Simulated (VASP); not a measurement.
A run of VASP 6.6.1 is set up as follows.

INCAR

```
PREC = Accurate ; ENCUT = 500
EDIFF = 1E-7 ; ISMEAR = 0
SIGMA = 0.1 ; LREAL = False
LASPH = True ; NELM = 120
ALGO = Normal ; ISIF = 3
LWAVE = False ; LCHARG = False
GGA = PE ; IBRION = 2
NSW = 100 ; EDIFFG = -0.01
GGA_COMPAT = False ; NELMIN = 4
```

Contents of KPOINTS:

```
regular mesh
0
Gamma
  12 12 12
```

Contents of POSCAR:

```
InGaSe
1.0
    4.6867824641      0.0000000000      0.0000000000
   -2.3433912321      4.0588726760      0.0000000000
    0.0000000000      0.0000000000      4.2054594947
In Ga Se
1 1 1
Direct
    0.6666666667      0.3333333333      0.0000000000
    0.0000000000      0.0000000000      0.5000000000
    0.3333333333      0.6666666667      0.5000000000
```

Potentials or basis: VASP PAW PBE potentials, release 64 (In_d, Ga_d, Se).

Run with:

```console
$ cat potpaw_PBE.64/In_d/POTCAR potpaw_PBE.64/Ga_d/POTCAR potpaw_PBE.64/Se/POTCAR > POTCAR
$ mpirun -np 1 vasp_std > vasp.out
```

Question: Predict the space group after relaxing (to 0.1 Å).

Answer: P-6m2 (No. 187).

Question: Estimate the relaxed cell.

Answer: a = 4.704 Å, b = 4.704 Å, c = 4.171 Å, α = 90.00°, β = 90.00°, γ = 120.00°.

Question: Estimate the relaxed volume.

Answer: 26.64 Å³/atom.

Step by step:
```tsv
step	energy change (eV)	largest force (eV/Å)	pressure (GPa)	volume (Å³)
1	0.0000	0.0000	0.12	80.00
2	-0.0003	0.0000	-0.01	80.23
3	-0.0004	0.0000	-0.08	80.36
4	-0.0005	0.0000	-0.07	80.25
5	-0.0007	0.0000	-0.02	79.92
```

The PBE cell relaxation behind this (3 atoms in its input) needed 6.9 min on one MPI rank of virtual AMD Turin. The host was shared with other jobs, which can slow a run.
